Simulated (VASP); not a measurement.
# TiHgO3 (Pm-3m) in VASP: a series of runs

The runs below take TiHgO3 through single point, relaxation of cell and atoms, with LDA.

Everything below comes from runs of VASP 6.6.1. Logs are shortened: lines on timing, memory, paths and dates and some standing lists are left out, and cuts for length are marked.

### 1 The cell of the first run

Symmetry: Pm-3m, No. 221, cubic system. The conventional cell has a = 3.687 Å, b = 3.687 Å, c = 3.687 Å, α = 90.00°, β = 90.00°, γ = 90.00°. Ti (site symmetry m-3m) has 6 O at 1.84 Å within 2.4 Å. Within 3.4 Å of Hg (site symmetry m-3m) lie 12 O at 2.61 Å and 8 Ti at 3.19 Å. Within 2.4 Å of O (site symmetry 4/mmm) lie 2 Ti at 1.84 Å.

### 2 Single point, LDA

INCAR reads:

```
PREC = Accurate
ENCUT = 600
EDIFF = 1E-6
ISMEAR = -1
SIGMA = 0.1
LREAL = False
LASPH = True
NELM = 120
ALGO = Normal
ISIF = 2
LWAVE = False
LCHARG = False
GGA = CA
NBANDS = 29
GGA_COMPAT = False
```

KPOINTS reads:

```
Automatic mesh
0
Gamma
  6 6 6
```

POSCAR reads:

```
TiHgO3
1.0
    3.6868665961      0.0000000000      0.0000000000
    0.0000000000      3.6868665961      0.0000000000
    0.0000000000      0.0000000000      3.6868665961
Ti Hg O
1 1 3
Direct
    0.5000000000      0.5000000000      0.5000000000
    0.0000000000      0.0000000000      0.0000000000
    0.5000000000      0.5000000000      0.0000000000
    0.5000000000      0.0000000000      0.5000000000
    0.0000000000      0.5000000000      0.5000000000
```

Potentials or basis: VASP PAW LDA potentials, release 64 (Ti_sv, Hg, O).

Started as:

```sh
cat potpaw_LDA.64/Ti_sv/POTCAR potpaw_LDA.64/Hg/POTCAR potpaw_LDA.64/O/POTCAR > POTCAR
mpirun -np 1 vasp_std > vasp.out
```

OUTCAR:

```text
PREC = Accurate
   ENCUT = 600
   EDIFF = 1E-6
   ISMEAR = -1
   LREAL = False
   LASPH = True
   NELM = 120
   ISIF = 2
   GGA = CA

 ion  position               nearest neighbor table
   1  0.500  0.500  0.500-   3 1.84   4 1.84   5 1.84   3 1.84   4 1.84   5 1.84   2 3.19   2 3.19
                             2 3.19   2 3.19   2 3.19   2 3.19   2 3.19   2 3.19
   2  0.000  0.000  0.000-   3 2.61   4 2.61   5 2.61   4 2.61   5 2.61   3 2.61   5 2.61   5 2.61
                             3 2.61   4 2.61   4 2.61   3 2.61   1 3.19   1 3.19   1 3.19   1 3.19
   3  0.500  0.500  0.000-   1 1.84   1 1.84   2 2.61   2 2.61   2 2.61   2 2.61
   4  0.500  0.000  0.500-   1 1.84   1 1.84   2 2.61   2 2.61   2 2.61   2 2.61
   5  0.000  0.500  0.500-   1 1.84   1 1.84   2 2.61   2 2.61   2 2.61   2 2.61

  LATTYP: Found a simple cubic cell.
 ALAT       =     3.6868665961

  Lattice vectors:

 A1 = (   3.6868665961,   0.0000000000,   0.0000000000)
 A2 = (   0.0000000000,   3.6868665961,   0.0000000000)
 A3 = (   0.0000000000,   0.0000000000,   3.6868665961)

Analysis of symmetry for initial positions (statically):
=====================================================================
 Subroutine PRICEL returns:
 Original cell was already a primitive cell.

 Routine SETGRP: Setting up the symmetry group for a
 simple cubic supercell.

 Subroutine GETGRP returns: Found 48 space group operations
 (whereof 48 operations were pure point group operations)
 out of a pool of 48 trial point group operations.

The static configuration has the point symmetry O_h .

Analysis of symmetry for dynamics (positions and initial velocities):
=====================================================================
 Subroutine PRICEL returns:
 Original cell was already a primitive cell.

 Routine SETGRP: Setting up the symmetry group for a
 simple cubic supercell.

 Subroutine GETGRP returns: Found 48 space group operations
 (whereof 48 operations were pure point group operations)
 out of a pool of 48 trial point group operations.

The dynamic configuration has the point symmetry O_h .

 Subroutine INISYM returns: Found 48 space group operations
 (whereof 48 operations are pure point group operations),
 and found     1 'primitive' translations

----------------------------------------------------------------------------------------

                                     Primitive cell

  volume of cell :      50.1155

  direct lattice vectors                    reciprocal lattice vectors
     3.686866596  0.000000000  0.000000000     0.271233031  0.000000000  0.000000000
     0.000000000  3.686866596  0.000000000     0.000000000  0.271233031  0.000000000
     0.000000000  0.000000000  3.686866596     0.000000000  0.000000000  0.271233031

  length of vectors
     3.686866596  3.686866596  3.686866596     0.271233031  0.271233031  0.271233031

  position of ions in fractional coordinates (direct lattice)
     0.500000000  0.500000000  0.500000000
     0.000000000  0.000000000  0.000000000
     0.500000000  0.500000000  0.000000000
     0.500000000  0.000000000  0.500000000
     0.000000000  0.500000000  0.500000000

  ion indices of the primitive-cell ions
   primitive index   ion index
                 1           1
                 2           2
                 3           3
                 4           4
                 5           5

----------------------------------------------------------------------------------------

 KPOINTS: Automatic mesh

Automatic generation of k-mesh.
 Grid dimensions read from file:
 generate k-points for:    6    6    6

 Generating k-lattice:

  Cartesian coordinates                     Fractional coordinates (reciprocal lattice)
     0.045205505  0.000000000  0.000000000     0.166666667  0.000000000  0.000000000
     0.000000000  0.045205505  0.000000000     0.000000000  0.166666667  0.000000000
     0.000000000  0.000000000  0.045205505     0.000000000  0.000000000  0.166666667

  Length of vectors
     0.045205505  0.045205505  0.045205505

  Shift w.r.t. Gamma in fractional coordinates (k-lattice)
     0.000000000  0.000000000  0.000000000

 Subroutine IBZKPT returns following result:
 ===========================================

 Found     20 irreducible k-points:

 Following reciprocal coordinates:
            Coordinates               Weight
  0.000000  0.000000  0.000000      1.000000
  0.166667  0.000000  0.000000      6.000000
  0.333333  0.000000  0.000000      6.000000
  0.500000  0.000000  0.000000      3.000000
  0.166667  0.166667  0.000000     12.000000
  0.333333  0.166667  0.000000     24.000000
[... 12 lines left out ...]
  0.500000  0.500000  0.333333      6.000000
  0.500000  0.500000  0.500000      1.000000
   k-points           NKPTS =     20   k-points in BZ     NKDIM =     20   number of bands    NBANDS=     29
   number of dos      NEDOS =    301   number of ions     NIONS =      5
   total plane-waves  NPLWV =  27000
   dimension x,y,z NGX =    30 NGY =   30 NGZ =   30
   dimension x,y,z NGXF=    60 NGYF=   60 NGZF=   60
   ions per type =               1   1   3
   NGX,Y,Z   is equivalent  to a cutoff of  13.53, 13.53, 13.53 a.u.
   NGXF,Y,Z  is equivalent  to a cutoff of  27.05, 27.05, 27.05 a.u.
 SYSTEM =  unknown system
   PREC   = accura    normal or accurate (medium, high low for compatibility)
   ISTART =      0    job   : 0-new  1-cont  2-samecut
   ICHARG =      2    charge: 1-file 2-atom 10-const
   ISPIN  =      1    spin polarized calculation?
   LNONCOLLINEAR =      F non collinear calculations
   LSORBIT =      F    spin-orbit coupling
   LASPH  =      T    aspherical Exc in radial PAW
   ENCUT  =  600.0 eV  44.10 Ry    6.64 a.u.   7.36  7.36  7.36*2*pi/ulx,y,z
   NELM   =    120;   NELMIN=  2; NELMDL= -5     # of ELM steps
   EDIFF  = 0.1E-05   stopping-criterion for ELM
   LREAL  =      F    real-space projection
[... 7 lines left out ...]
   TEBEG  =    0.0;   TEEND  =   0.0 temperature during run
   PSTRESS=    0.0 pullay stress
   NELECT =      42.0000    total number of electrons
   NUPDOWN=      -1.0000    fix difference up-down
   EMIN   =  10.00;   EMAX   =-10.00  energy-range for DOS
   EFERMI =   0.00;   METHOD = LEGACY
   ISMEAR =    -1;   SIGMA  =   0.10  broadening in eV -4-tet -1-fermi 0-gaus
   EFERMI_NEDOS =   21; number of points for ismear=-14 and -15
   IALGO  =     38    algorithm
   IMIX   =      4    mixing-type and parameters
     AMIX     =   0.40;   BMIX     =  1.00
     AMIX_MAG =   1.60;   BMIX_MAG =  1.00
  volume/ion in A,a.u.               =      10.02        67.64
  Fermi-wavevector in a.u.,A,eV,Ry     =   1.543478  2.916751 32.413499  2.382325
  Thomas-Fermi vector in A             =   2.649135
   LORBIT       =      0    0 simple, 1 ext, 2 COOP (PROOUT), +10 PAW based schemes
   GGA     = CA    functional components
   LHFCALC =     F    Hartree Fock is set to
   AEXX    =    0.0000 exact exchange contribution
   IVDW    =     0    specifies the selected vdW correction
   LEPSILON=     F    determine dielectric tensor
   LRPA    =     F    only Hartree local field effects (RPA)
 non-spin polarized calculation
  energy-cutoff  :      600.00
  volume of cell :       50.12
 maximum number of plane-waves:      1743
 NGX is ok and might be reduce to    30

 number of electron      41.9999970 magnetization

 Free energy of the ion-electron system (eV)
  ---------------------------------------------------
  ext. energy  EPLUGINS =         0.00000000
  ---------------------------------------------------
  free energy    TOTEN  =       -35.11136417 eV

  energy without entropy =      -35.09523176  energy(sigma->0) =      -35.10329797

 E-fermi :   5.3696     XC(G=0): -13.0162

 val. band max:        5.2870496033   @ k =   0.5000   0.5000   0.0000
 cond. band min:       5.5313154484   @ k =   0.5000   0.5000   0.3333
 fundamental gap:      0.2442658452
 Fermi energy:         5.3696242357

 k-point     1 :       0.0000    0.0000    0.0000
  band No.  band energies     occupation
      1     -50.1059      2.00000
      2     -26.8908      2.00000
      3     -26.8908      2.00000
      4     -26.8908      2.00000
      5     -13.1699      2.00000
      6     -11.6604      2.00000
[... 21 lines left out ...]
     28      17.8600      0.00000
     29      17.8600      0.00000

 k-point     2 :       0.1667    0.0000    0.0000
  band No.  band energies     occupation
      1     -50.1048      2.00000
      2     -26.9324      2.00000
      3     -26.8891      2.00000
      4     -26.8891      2.00000
      5     -12.9949      2.00000
      6     -11.6362      2.00000
[... 21 lines left out ...]
     28      15.5393      0.00000
     29      17.4757      0.00000

 k-point     3 :       0.3333    0.0000    0.0000
  band No.  band energies     occupation
      1     -50.1027      2.00000
      2     -27.0141      2.00000
      3     -26.8858      2.00000
      4     -26.8858      2.00000
      5     -12.6608      2.00000
      6     -11.5872      2.00000
[... 21 lines left out ...]
     28      13.0747      0.00000
     29      16.7374      0.00000

 k-point     4 :       0.5000    0.0000    0.0000
  band No.  band energies     occupation
      1     -50.1016      2.00000
      2     -27.0541      2.00000
      3     -26.8841      2.00000
      4     -26.8841      2.00000
      5     -12.5055      2.00000
      6     -11.5622      2.00000
[... 469 lines left out ...]
     28      14.6649      0.00000
     29      15.0829      0.00000

 k-point    19 :       0.5000    0.5000    0.3333
  band No.  band energies     occupation
      1     -50.0944      2.00000
      2     -27.0381      2.00000
      3     -27.0381      2.00000
      4     -26.9971      2.00000
      5     -11.2060      2.00000
      6     -10.8753      2.00000
[... 21 lines left out ...]
     28      15.2239      0.00000
     29      15.4727      0.00000

 k-point    20 :       0.5000    0.5000    0.5000
  band No.  band energies     occupation
      1     -50.0934      2.00000
      2     -27.0362      2.00000
      3     -27.0362      2.00000
      4     -27.0362      2.00000
      5     -10.8761      2.00000
      6     -10.8761      2.00000
[... 21 lines left out ...]
     28      15.8652      0.00000
     29      15.8652      0.00000

------------------------ aborting loop because EDIFF is reached ----------------------------------------

  FORCE on cell =-STRESS in cart. coord.  units (eV):
  Direction    XX          YY          ZZ          XY          YZ          ZX
  --------------------------------------------------------------------------------------
  -------------------------------------------------------------------------------------
  Total        9.8848355      9.8848355      9.8848355     -0.0000000     -0.0000000     -0.0000000
  in kB      316.0150440    316.0150440    316.0150440     -0.0000000     -0.0000000     -0.0000000
  external PRESSURE =     316.0150440 kB  Pullay stress =       0.0000000 kB

 VOLUME and BASIS-vectors are now :
 -----------------------------------------------------------------------------
  energy-cutoff  :      600.00
  volume of cell :       50.12
      direct lattice vectors                 reciprocal lattice vectors
     3.686866596  0.000000000  0.000000000     0.271233031  0.000000000  0.000000000
     0.000000000  3.686866596  0.000000000     0.000000000  0.271233031  0.000000000
     0.000000000  0.000000000  3.686866596     0.000000000  0.000000000  0.271233031

 POSITION                                       TOTAL-FORCE (eV/Angst)
 -----------------------------------------------------------------------------------
      1.84343      1.84343      1.84343         0.000000      0.000000      0.000000
      0.00000      0.00000      0.00000         0.000000      0.000000      0.000000
      1.84343      1.84343      0.00000         0.000000      0.000000      0.000000
      1.84343      0.00000      1.84343         0.000000      0.000000      0.000000
      0.00000      1.84343      1.84343         0.000000      0.000000      0.000000
 -----------------------------------------------------------------------------------
    total drift:                                0.000000      0.000000     -0.000000

  FREE ENERGIE OF THE ION-ELECTRON SYSTEM (eV)
  ---------------------------------------------------
  free  energy   TOTEN  =       -35.1113641724 eV

  energy  without entropy=      -35.0952317588  energy(sigma->0) =      -35.10329797
```

Wall time 30 s (1 thread of Intel Xeon (Emerald Rapids), shared host); peak memory 0.17 GiB.

Results:

- Free energy: -35.1114 eV
- Pressure: 31.6 GPa
- Band gap on the k mesh: zero (bands 21 and 22 overlap by 0.70 eV)

Caveat: the cell stands under pressure; spin-orbit coupling is left out, which moves the levels of the heavy elements; semilocal functionals often make such compounds metallic where correlation or magnetic order opens a gap, which also shifts bond lengths.

### 3 Relaxation of cell and atoms, LDA, target pressure 30 GPa, at which the enthalpy is minimised

This run uses another cell than the first one, of 12.06 Å³/atom.

INCAR reads:

```
PREC     = Accurate       # precision mode
ENCUT    = 600            # plane-wave cutoff, eV
EDIFF    = 1E-7           # SCF threshold, eV
ISMEAR   = -1             # smearing method
SIGMA    = 0.1            # smearing width, eV
LREAL    = False          # projectors in reciprocal space
LASPH    = True           # aspherical terms in the spheres
NELM     = 120            # most SCF steps
ALGO     = Normal         # electronic algorithm
ISIF     = 3              # what is computed and relaxed
LWAVE    = False          # write WAVECAR
LCHARG   = False          # write CHGCAR
IBRION   = 2              # ionic algorithm
NSW      = 80             # ionic steps
EDIFFG   = -0.005         # ionic threshold
PSTRESS  = 300.0        
GGA_COMPAT= False        
NELMIN   = 4
```

KPOINTS is that of step 2.

Edit POSCAR of step 2 so:

```diff
@@ -2,5 +2,5 @@
 1.0
-    3.6868665961      0.0000000000      0.0000000000
-    0.0000000000      3.6868665961      0.0000000000
-    0.0000000000      0.0000000000      3.6868665961
+    3.9213120000      0.0000000000      0.0000000000
+    0.0000000000      3.9213120000      0.0000000000
+    0.0000000000      0.0000000000      3.9213120000
 Ti Hg O
```

Potentials or basis: VASP PAW LDA potentials, release 64 (Ti_sv, Hg, O).

Started as:

```sh
cat potpaw_LDA.64/Ti_sv/POTCAR potpaw_LDA.64/Hg/POTCAR potpaw_LDA.64/O/POTCAR > POTCAR
mpirun -np 1 vasp_std > vasp.out
```

OUTCAR:

```text
PREC = Accurate
   ENCUT = 600
   EDIFF = 1E-7
   ISMEAR = -1
   LREAL = False
   LASPH = True
   NELM = 120
   ISIF = 3
   IBRION = 2
   NSW = 80
   EDIFFG = -0.005
   PSTRESS = 300.0
   NELMIN = 4

 ion  position               nearest neighbor table
   1  0.500  0.500  0.500-   3 1.96   4 1.96   5 1.96   3 1.96   4 1.96   5 1.96   2 3.40   2 3.40
                             2 3.40   2 3.40   2 3.40   2 3.40   2 3.40   2 3.40
   2  0.000  0.000  0.000-   3 2.77   4 2.77   5 2.77   4 2.77   5 2.77   3 2.77   5 2.77   5 2.77
                             3 2.77   4 2.77   4 2.77   3 2.77   1 3.40   1 3.40   1 3.40   1 3.40
   3  0.500  0.500  0.000-   1 1.96   1 1.96   2 2.77   2 2.77   2 2.77   2 2.77
   4  0.500  0.000  0.500-   1 1.96   1 1.96   2 2.77   2 2.77   2 2.77   2 2.77
   5  0.000  0.500  0.500-   1 1.96   1 1.96   2 2.77   2 2.77   2 2.77   2 2.77

  LATTYP: Found a simple cubic cell.
 ALAT       =     3.9213120000

  Lattice vectors:

 A1 = (   3.9213120000,   0.0000000000,   0.0000000000)
 A2 = (   0.0000000000,   3.9213120000,   0.0000000000)
 A3 = (   0.0000000000,   0.0000000000,   3.9213120000)

Analysis of symmetry for initial positions (statically):
=====================================================================
 Subroutine PRICEL returns:
 Original cell was already a primitive cell.

[... 160 lines left out ...]

--------------------------------------- Ionic step        1  -------------------------------------------

 number of electron      41.9999973 magnetization

 Free energy of the ion-electron system (eV)
  ---------------------------------------------------
  ext. energy  EPLUGINS =         0.00000000
  ---------------------------------------------------
  free energy    TOTEN  =       -35.52608089 eV

  energy without entropy =      -35.49051164  energy(sigma->0) =      -35.50829626

------------------------ aborting loop because EDIFF is reached ----------------------------------------

  FORCE on cell =-STRESS in cart. coord.  units (eV):
  Direction    XX          YY          ZZ          XY          YZ          ZX
  --------------------------------------------------------------------------------------
  -------------------------------------------------------------------------------------
  Total       -4.5591711     -4.5591711     -4.5591711     -0.0000000     -0.0000000      0.0000000
  in kB     -121.1441022   -121.1441022   -121.1441022     -0.0000000     -0.0000000      0.0000000
  external PRESSURE =    -421.1441022 kB  Pullay stress =     300.0000000 kB
[... 151 lines left out ...]
--------------------------------------- Ionic step        5  -------------------------------------------

 number of electron      41.9999996 magnetization

 Free energy of the ion-electron system (eV)
  ---------------------------------------------------
  ext. energy  EPLUGINS =         0.00000000
  ---------------------------------------------------
  free energy    TOTEN  =       -35.18467660 eV

  energy without entropy =      -35.16815166  energy(sigma->0) =      -35.17641413

 E-fermi :   5.3125     XC(G=0): -12.9903

 val. band max:        5.2308974249   @ k =   0.5000   0.5000   0.0000
 cond. band min:       5.4703778406   @ k =   0.5000   0.5000   0.3333
 fundamental gap:      0.2394804157
 Fermi energy:         5.3124840252

 k-point     1 :       0.0000    0.0000    0.0000
  band No.  band energies     occupation
      1     -50.1771      2.00000
      2     -26.9569      2.00000
      3     -26.9569      2.00000
      4     -26.9569      2.00000
      5     -13.1956      2.00000
      6     -11.6943      2.00000
[... 585 lines left out ...]
  energy  without entropy=      -35.1681516644  energy(sigma->0) =      -35.17641413

  enthalpy is  TOTEN    =       -25.7576764500 eV   P V=        9.4270001470

 reached required accuracy - stopping structural energy minimisation
```

Run time: 1.7 min. Hardware: 1 thread of Intel Xeon 8481C, shared host; peak memory 0.19 GiB.

Results:

```
Free energy                                                : -35.1847 eV
Relaxed volume                                             : 10.07 Å³/atom
Relaxed cell                                               : a = 3.693 Å, b = 3.693 Å, c = 3.693 Å, α = 90.00°, β = 90.00°, γ = 90.00°
Space group after relaxing (to 0.1 Å)                      : Pm-3m (No. 221)
Energy change on relaxing (the run minimises the enthalpy) : +68.3 meV/atom
Ionic steps                                                : 5
Pressure after relaxing                                    : 30.0 GPa
Band gap on the k mesh                                     : zero (bands 21 and 22 overlap by 0.70 eV)
```

The path:
| step | energy change (eV) | largest force (eV/Å) | pressure (GPa) | volume (Å³) |
| --- | --- | --- | --- | --- |
| 1 | 0.0000 | 0.0000 | -12.11 | 60.30 |
| 2 | 9.5003 | 0.0000 | 231.05 | 36.65 |
| 3 | 0.1861 | 0.0000 | 24.10 | 51.27 |
| 4 | 0.2903 | 0.0000 | 28.15 | 50.63 |
| 5 | 0.3414 | 0.0000 | 29.97 | 50.35 |

Final structure:
```cif
data_structure
_symmetry_space_group_name_H-M 'P 1'
_symmetry_Int_Tables_number 1
_cell_length_a 3.6925
_cell_length_b 3.6925
_cell_length_c 3.6925
_cell_angle_alpha 90.000
_cell_angle_beta 90.000
_cell_angle_gamma 90.000
_cell_volume 50.35
loop_
_atom_site_label
_atom_site_type_symbol
_atom_site_fract_x
_atom_site_fract_y
_atom_site_fract_z
_atom_site_occupancy
Ti1 Ti 0.50000 0.50000 0.50000 1
Hg1 Hg 0.00000 0.00000 0.00000 1
O1 O 0.50000 0.50000 0.00000 1
O2 O 0.50000 0.00000 0.50000 1
O3 O 0.00000 0.50000 0.50000 1
```

Caveat: the cell is relaxed towards a set pressure, so the run minimises the enthalpy, not the energy; the volume moved by over 15 % at a fixed basis, so the end points are rough; spin-orbit coupling is left out, which moves the levels of the heavy elements; semilocal functionals often make such compounds metallic where correlation or magnetic order opens a gap, which also shifts bond lengths.

(Continued in part 2 of 2.)

The gap in the log of VASP goes by the Fermi energy; the results here count the filled bands.